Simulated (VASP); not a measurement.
# BaTiO3 in VASP: a series of runs

The runs below take BaTiO3 through single point, with r2SCAN+D3(BJ), LDA.

Program: VASP 6.6.1. These are calculated values, not measurements. Logs are shortened: lines on timing, memory, paths and dates and some standing lists are left out, and cuts for length are marked.

## (1) The cell of the first run

The typed cell holds 10 atoms: a = 5.656 Å, b = 5.672 Å, c = 5.658 Å, α = 60.08°, β = 59.99°, γ = 60.11°.

## (2) Single point, r2SCAN+D3(BJ)

The input, POSCAR:

```
BaTiO3
1.0
    2.8274997509     -4.8990817774      0.0011370697
    5.6721868229      0.0099231045     -0.0051217047
    2.8290307922     -1.6332195042      4.6192274188
Ba Ti O
2 2 6
Direct
    1.0052943496      0.9929140051      0.9966146704
    0.5053066798      0.4929208221      0.4966095767
    0.7616544520      0.7242795056      0.7527559542
    0.2616338644      0.2242759004      0.2527588465
   -0.0047891294      0.5145126459      0.9867301191
    0.4951829567      0.0144966893      0.4867579430
    0.5033363254      0.5144526189     -0.0131522843
    1.0033077167      0.0144740937      0.4868430978
    0.4951880160      1.0144814922     -0.0049028507
    0.9951847688      0.5144922268      0.4950849173
```

The input, INCAR.step1:

```
PREC = Accurate
ENCUT = 520
ISMEAR = -1
SIGMA = 0.05
LREAL = F
LASPH = T
NELM = 100
NBANDS = 51
GGA = PE
ALGO = Normal
EDIFF = 1E-4
LWAVE = T
LCHARG = F
KPAR = 4
```

The input, INCAR.step2:

```
PREC = Accurate
ENCUT = 520
EDIFF = 1E-7
ISMEAR = -1
SIGMA = 0.05
LREAL = F
LASPH = T
NELM = 100
ALGO = Normal
ISIF = 2
LWAVE = F
LCHARG = F
METAGGA = R2SCAN
LMIXTAU = T
IVDW = 12
VDW_S6 = 1.0
VDW_S8 = 0.78981345
VDW_A1 = 0.49484001
VDW_A2 = 5.73083694
NBANDS = 51
ISTART = 1
KPAR = 4
```

The input, KPOINTS:

```
regular mesh
0
Gamma
  6 6 6
```

Potentials or basis: VASP PAW PBE potentials, release 64 (Ba_sv, Ti_sv, O).

Launch:

```console
cat potpaw_PBE.64/Ba_sv/POTCAR potpaw_PBE.64/Ti_sv/POTCAR potpaw_PBE.64/O/POTCAR > POTCAR
cp INCAR.step1 INCAR
mpirun -np 4 vasp_std > vasp.out
cp INCAR.step2 INCAR
mpirun -np 4 vasp_std > vasp.out
```

OUTCAR:

```text
PREC = Accurate
   ENCUT = 520
   EDIFF = 1E-7
   ISMEAR = -1
   LREAL = F
   LASPH = T
   NELM = 100
   ISIF = 2
   METAGGA = R2SCAN
   IVDW = 12
   ISTART = 1
 IVDW          = 12

 ion  position               nearest neighbor table
   1  0.005  0.993  0.997-   7 2.77   5 2.77  10 2.77   6 2.83   9 2.83   8 2.83   9 2.83   8 2.83
                             6 2.83  10 2.90   5 2.90   7 2.90   3 3.39   4 3.44   4 3.44   4 3.44
   2  0.505  0.493  0.497-   8 2.77   6 2.77   9 2.77   5 2.83  10 2.83   7 2.83   5 2.83  10 2.83
                             7 2.83   9 2.90   6 2.90   8 2.91   4 3.39   3 3.44   3 3.44   3 3.44
   3  0.762  0.724  0.753-  10 1.88   5 1.88   7 1.88   8 2.13   6 2.14   9 2.14   1 3.39   2 3.44
                             2 3.44   2 3.44   1 3.49   1 3.50   1 3.50   2 3.56
   4  0.262  0.224  0.253-   9 1.88   6 1.88   8 1.88   7 2.13   5 2.14  10 2.14   2 3.39   1 3.44
                             1 3.44   1 3.44   2 3.49   2 3.50   2 3.50   1 3.56
   5  0.995  0.515  0.987-   3 1.88   4 2.14   1 2.77   2 2.83   2 2.83   1 2.90
   6  0.495  0.014  0.487-   4 1.88   3 2.14   2 2.77   1 2.83   1 2.83   2 2.90
   7  0.503  0.514  0.987-   3 1.88   4 2.13   1 2.77   2 2.83   2 2.83   1 2.90
   8  0.003  0.014  0.487-   4 1.88   3 2.13   2 2.77   1 2.83   1 2.83   2 2.91
   9  0.495  0.014  0.995-   4 1.88   3 2.14   2 2.77   1 2.83   1 2.83   2 2.90
  10  0.995  0.514  0.495-   3 1.88   4 2.14   1 2.77   2 2.83   2 2.83   1 2.90

  LATTYP: Found a triclinic cell.
 ALAT       =     9.8079439069
 B/A-ratio  =     0.5768353400
 C/A-ratio  =     0.5784777345
 COS(alpha) =     0.0000409387
 COS(beta)  =     0.2908624723
 COS(gamma) =     0.8653049966

  Lattice vectors:

 A1 = (  -8.5012176151,   1.6232963997,  -4.6141057141)
 A2 = (  -2.8290307922,   1.6332195042,  -4.6192274188)
 A3 = (  -2.8446870720,  -4.9090048819,   0.0062587744)

Analysis of symmetry for initial positions (statically):
=====================================================================
 Subroutine PRICEL returns:
 Original cell was already a primitive cell.

 Routine SETGRP: Setting up the symmetry group for a
 triclinic supercell.

 Subroutine GETGRP returns: Found  1 space group operations
 (whereof  1 operations were pure point group operations)
 out of a pool of  2 trial point group operations.

The static configuration has the point symmetry C_1 .

Analysis of symmetry for dynamics (positions and initial velocities):
=====================================================================
 Subroutine PRICEL returns:
 Original cell was already a primitive cell.

 Routine SETGRP: Setting up the symmetry group for a
 triclinic supercell.

 Subroutine GETGRP returns: Found  1 space group operations
 (whereof  1 operations were pure point group operations)
 out of a pool of  2 trial point group operations.

The dynamic configuration has the point symmetry C_1 .

 Subroutine INISYM returns: Found  1 space group operations
 (whereof  1 operations are pure point group operations),
 and found     1 'primitive' translations

----------------------------------------------------------------------------------------

                                     Primitive cell

  volume of cell :     128.5278

  direct lattice vectors                    reciprocal lattice vectors
     2.827499751 -4.899081777  0.001137070     0.000291549 -0.203968395 -0.072295632
     5.672186823  0.009923105 -0.005121705     0.176056190  0.101593951 -0.071904483
     2.829030792 -1.633219504  4.619227419     0.000195136  0.000162854  0.216424489

  length of vectors
     5.656479329  5.672197815  5.657568658     0.216402056  0.215609293  0.216424638

  position of ions in fractional coordinates (direct lattice)
     0.005294350  0.992914005  0.996614670
     0.505306680  0.492920822  0.496609577
     0.761654452  0.724279506  0.752755954
     0.261633864  0.224275900  0.252758847
     0.995210871  0.514512646  0.986730119
     0.495182957  0.014496689  0.486757943
     0.503336325  0.514452619  0.986847716
     0.003307717  0.014474094  0.486843098
     0.495188016  0.014481492  0.995097149
     0.995184769  0.514492227  0.495084917

  ion indices of the primitive-cell ions
   primitive index   ion index
                 1           1
                 2           2
                 3           3
                 4           4
                 5           5
                 6           6
                 7           7
                 8           8
                 9           9
                10          10

----------------------------------------------------------------------------------------

 KPOINTS: regular mesh

Automatic generation of k-mesh.
 Grid dimensions read from file:
 generate k-points for:    6    6    6

 Generating k-lattice:

  Cartesian coordinates                     Fractional coordinates (reciprocal lattice)
     0.000048592 -0.033994733 -0.012049272     0.166666667  0.000000000 -0.000000000
     0.029342698  0.016932325 -0.011984081     0.000000000  0.166666667 -0.000000000
     0.000032523  0.000027142  0.036070748    -0.000000000  0.000000000  0.166666667

  Length of vectors
     0.036067009  0.035934882  0.036070773

  Shift w.r.t. Gamma in fractional coordinates (k-lattice)
     0.000000000  0.000000000  0.000000000

 Subroutine IBZKPT returns following result:
 ===========================================

 Found    112 irreducible k-points:

 Following reciprocal coordinates:
            Coordinates               Weight
  0.000000  0.000000  0.000000      1.000000
  0.166667 -0.000000 -0.000000      2.000000
  0.333333 -0.000000 -0.000000      2.000000
  0.500000 -0.000000  0.000000      1.000000
  0.000000  0.166667 -0.000000      2.000000
  0.166667  0.166667 -0.000000      2.000000
[... 16 lines left out ...]
  0.333333  0.000000  0.166667      2.000000
  0.500000 -0.000000  0.166667      2.000000
 [... further k-points ...]
   k-points           NKPTS =    112   k-points in BZ     NKDIM =    112   number of bands    NBANDS=     51
   number of dos      NEDOS =    301   number of ions     NIONS =     10
   total plane-waves  NPLWV =  74088
   dimension x,y,z NGX =    42 NGY =   42 NGZ =   42
   dimension x,y,z NGXF=    84 NGYF=   84 NGZF=   84
   ions per type =               2   2   6
   NGX,Y,Z   is equivalent  to a cutoff of  12.34, 12.31, 12.34 a.u.
   NGXF,Y,Z  is equivalent  to a cutoff of  24.69, 24.62, 24.68 a.u.
 SYSTEM =  unknown system
   PREC   = accura    normal or accurate (medium, high low for compatibility)
   ISTART =      1    job   : 0-new  1-cont  2-samecut
   ICHARG =      0    charge: 1-file 2-atom 10-const
   ISPIN  =      1    spin polarized calculation?
   LNONCOLLINEAR =      F non collinear calculations
   LSORBIT =      F    spin-orbit coupling
   LASPH  =      T    aspherical Exc in radial PAW
   ENCUT  =  520.0 eV  38.22 Ry    6.18 a.u.  10.52 10.55 10.52*2*pi/ulx,y,z
   NELM   =    100;   NELMIN=  2; NELMDL=  0     # of ELM steps
   EDIFF  = 0.1E-06   stopping-criterion for ELM
   LREAL  =      F    real-space projection
   EDIFFG = 0.1E-05   stopping-criterion for IOM
   NSW    =      0    number of steps for IOM
   IBRION =     -1    ionic relax: 0-MD 1-quasi-New 2-CG
   NFREE  =      0    steps in history (QN), initial steepest desc. (CG)
   ISIF   =      2    stress and relaxation
   ISYM   =      2    0-nonsym 1-usesym 2-fastsym
   POTIM  = 0.5000    time-step for ionic-motion
   TEBEG  =    0.0;   TEEND  =   0.0 temperature during run
   PSTRESS=    0.0 pullay stress
   NELECT =      80.0000    total number of electrons
   NUPDOWN=      -1.0000    fix difference up-down
   EMIN   =  10.00;   EMAX   =-10.00  energy-range for DOS
   EFERMI =   0.00;   METHOD = LEGACY
   ISMEAR =    -1;   SIGMA  =   0.05  broadening in eV -4-tet -1-fermi 0-gaus
   EFERMI_NEDOS =   21; number of points for ismear=-14 and -15
   IALGO  =     38    algorithm
   IMIX   =      4    mixing-type and parameters
     AMIX     =   0.40;   BMIX     =  1.00
     AMIX_MAG =   1.60;   BMIX_MAG =  1.00
  volume/ion in A,a.u.               =      12.85        86.73
  Fermi-wavevector in a.u.,A,eV,Ry     =   1.397781  2.641423 26.582950  1.953792
  Thomas-Fermi vector in A             =   2.521004
   LORBIT       =      0    0 simple, 1 ext, 2 COOP (PROOUT), +10 PAW based schemes
   METAGGA = R2SCAN    functional components
   LHFCALC =     F    Hartree Fock is set to
   AEXX    =    0.0000 exact exchange contribution
   IVDW    =    12    specifies the selected vdW correction
   LEPSILON=     F    determine dielectric tensor
   LRPA    =     F    only Hartree local field effects (RPA)
 non-spin polarized calculation
  energy-cutoff  :      520.00
  volume of cell :      128.53
 maximum number of plane-waves:      3484
   NGX = 21   NGY = 21   NGZ = 21

 number of electron      79.9999992 magnetization

 Free energy of the ion-electron system (eV)
  ---------------------------------------------------
  ext. energy  EPLUGINS =         0.00000000
  ---------------------------------------------------
  free energy    TOTEN  =      -148.51385966 eV

  energy without entropy =     -148.51385966  energy(sigma->0) =     -148.51385966

 E-fermi :   4.5341     XC(G=0): -11.8884

 val. band max:        3.4552115598   @ k =   0.0000   0.0000   0.0000
 cond. band min:       6.2082110096   @ k =   0.0000   0.0000   0.0000
 fundamental gap:      2.7529994498
 Fermi energy:         4.5341397796

 k-point     1 :       0.0000    0.0000    0.0000
  band No.  band energies     occupation
      1     -55.0727      2.00000
      2     -55.0693      2.00000
      3     -30.3267      2.00000
      4     -30.3259      2.00000
      5     -30.3230      2.00000
      6     -30.2742      2.00000
[... 43 lines left out ...]
     50       9.0860      0.00000
     51      10.7185      0.00000

 k-point     2 :       0.1667   -0.0000   -0.0000
  band No.  band energies     occupation
      1     -55.0725      2.00000
      2     -55.0696      2.00000
      3     -30.3232      2.00000
      4     -30.3229      2.00000
      5     -30.3192      2.00000
      6     -30.2778      2.00000
[... 43 lines left out ...]
     50       9.4798      0.00000
     51      10.8239      0.00000

 k-point     3 :       0.3333   -0.0000   -0.0000
  band No.  band energies     occupation
      1     -55.0718      2.00000
      2     -55.0702      2.00000
      3     -30.3143      2.00000
      4     -30.3137      2.00000
      5     -30.3093      2.00000
      6     -30.2882      2.00000
[... 43 lines left out ...]
     50      10.4471      0.00000
     51      10.7471      0.00000
[... 1027 lines left out ...]
 k-point    23 :       0.3333    0.0000    0.1667
  band No.  band energies     occupation
      1     -55.0720      2.00000
      2     -55.0700      2.00000
      3     -30.3243      2.00000
      4     -30.3215      2.00000
      5     -30.3022      2.00000
      6     -30.2975      2.00000
[... 43 lines left out ...]
     50      10.2637      0.00000
     51      10.4573      0.00000

 k-point    24 :       0.5000   -0.0000    0.1667
  band No.  band energies     occupation
      1     -55.0713      2.00000
      2     -55.0707      2.00000
      3     -30.3156      2.00000
      4     -30.3155      2.00000
      5     -30.3118      2.00000
      6     -30.2868      2.00000
[... 43 lines left out ...]
     50      10.8809      0.00000
     51      11.1775      0.00000

 [... further k-points ...]

------------------------ aborting loop because EDIFF is reached ----------------------------------------

 Edisp (eV)   -1.26644

 E8    (eV) :    -0.4650

  FORCE on cell =-STRESS in cart. coord.  units (eV):
  Direction    XX          YY          ZZ          XY          YZ          ZX
  --------------------------------------------------------------------------------------
  -------------------------------------------------------------------------------------
  Total       1.55900     1.59680     1.62484    -0.03535     0.01911     0.02130
  in kB      19.43391    19.90514    20.25466    -0.44064     0.23816     0.26556
  external pressure =       19.86 kB  Pullay stress =        0.00 kB

 VOLUME and BASIS-vectors are now :
 -----------------------------------------------------------------------------
  energy-cutoff  :      520.00
  volume of cell :      128.53
      direct lattice vectors                 reciprocal lattice vectors
     2.827499751 -4.899081777  0.001137070     0.000291549 -0.203968395 -0.072295632
     5.672186823  0.009923105 -0.005121705     0.176056190  0.101593951 -0.071904483
     2.829030792 -1.633219504  4.619227419     0.000195136  0.000162854  0.216424489

 POSITION                                       TOTAL-FORCE (eV/Angst)
 -----------------------------------------------------------------------------------
      8.46642     -1.64378      4.59851         0.023377      0.013257     -0.009009
      5.62962     -3.28172      2.29200         0.022772      0.013760     -0.008792
      8.39140     -4.95364      3.47431         0.126155      0.076402     -0.051203
      2.72697     -1.69235      1.16670         0.128214      0.073785     -0.051262
      8.52386     -6.48206      4.55643        -0.010047     -0.076596      0.054403
      2.85941     -3.22078      2.24893        -0.009720     -0.076097      0.053621
      7.13308     -4.07252      4.55641        -0.069100      0.028549      0.052842
      1.46875     -0.81118      2.24877        -0.069755      0.028632      0.053018
      4.29745     -4.05103      4.59707        -0.071044     -0.040692     -0.046867
      7.13279     -5.67897      2.28541        -0.070852     -0.041000     -0.046751
 -----------------------------------------------------------------------------------
    total drift:                               -0.000308      0.000003      0.000772

  FREE ENERGIE OF THE ION-ELECTRON SYSTEM (eV)
  ---------------------------------------------------
  free  energy   TOTEN  =      -149.7803019776 eV

  energy  without entropy=     -149.7803019775  energy(sigma->0) =     -149.78030198
```

Wall time 23 min (4 MPI ranks of Oxide Virtual Turin-like, shared host); peak memory 0.69 GiB.

Results:

```
Free energy                : -149.7803 eV
Pressure                   : 2.0 GPa
Largest force              : 0.157 eV/Å
Band gap on the k mesh     : 2.75 eV
Dispersion energy per atom : -0.127 eV
```

Forces on the atoms (eV/Å):
```
Ba   0.023  0.013 -0.009
Ba   0.023  0.014 -0.009
Ti   0.126  0.076 -0.051
Ti   0.128  0.074 -0.051
O   -0.010 -0.077  0.054
O   -0.010 -0.076  0.054
O   -0.069  0.029  0.053
O   -0.070  0.029  0.053
O   -0.071 -0.041 -0.047
O   -0.071 -0.041 -0.047
```

Caveat: the PAW data sets were made with another functional, which shifts forces and pressure a little; spin-orbit coupling is left out, which moves the levels of the heavy elements. r2SCAN opens gaps a little over a GGA but as a rule still falls short of measured ones.

(Part 1 of 2 ends here.)
